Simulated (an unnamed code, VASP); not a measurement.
Two plane-wave programs on Sb5S2

```
CELL_PARAMETERS angstrom
4.39980 0.00000 0.32471
0.00000 4.17240 0.00000
0.79262 0.00000 21.10522
ATOMIC_POSITIONS crystal
Sb 0.30018 0.25000 0.42215
Sb 0.20756 0.25000 0.56425
Sb 0.69982 0.75000 0.57785
Sb 0.79244 0.75000 0.43575
Sb 0.78754 0.75000 0.73345
Sb 0.36165 0.25000 0.84740
Sb 0.28579 0.25000 0.98733
Sb 0.71421 0.75000 0.01267
Sb 0.21246 0.25000 0.26655
Sb 0.63835 0.75000 0.15260
S 0.91186 0.75000 0.85030
S 0.15184 0.25000 0.70803
S 0.08814 0.25000 0.14970
S 0.84816 0.75000 0.29197
```

Alike in both runs: functional PBE; k mesh 4 × 4 × 1; occupations gaussian, width 0.2 eV; no spin polarisation.

The unnamed code relaxed the structure, and its values are those at the end. VASP's run is a single point on that final structure, the one shown.

|  | VASP | unnamed code |
| --- | --- | --- |
| version | VASP 6.6.1 | unnamed code |
| potentials or method | VASP PAW PBE potentials, release 64 (Sb, S) | scalar-relativistic, plane waves, PAW |
| plane-wave cutoff (eV) | 520 | 420 |
| valence electrons in the cell | 74 | 174 |

The unnamed code gave:

```
gap on the k mesh at the Fermi level (eV) : none
pressure (GPa)                            : 0.0
rms of the force components (eV/Å)        : 0.018
```

Estimate VASP's values.

gap on the k mesh at the Fermi level (eV): none; pressure (GPa): 0.0; rms of the force components (eV/Å): 0.022.

A gap of «none» marks a metal or a gap that the smearing closes. VASP's potentials hold 74 valence electrons a cell and the unnamed code's 174, so a difference there can come from the potentials and not from the codes.

The k mesh is coarse, so the values compare programs but aren't converged. Spin-orbit coupling is off throughout.

How long it took:

- unnamed code: 6.1 min of wall time on 1 thread of an Arm Neoverse V1, started by `dft run input.yaml --threads 1 --pin off --max-ram 2560MiB --backend cpu --events-out ev --progress --plain --runs-dir out`.

Each time is that of a single run on a shared host, so it is rough. The unnamed code's time covers its whole relaxation, of 14 steps. The unnamed code was a development build. These times show the scale of the cost.
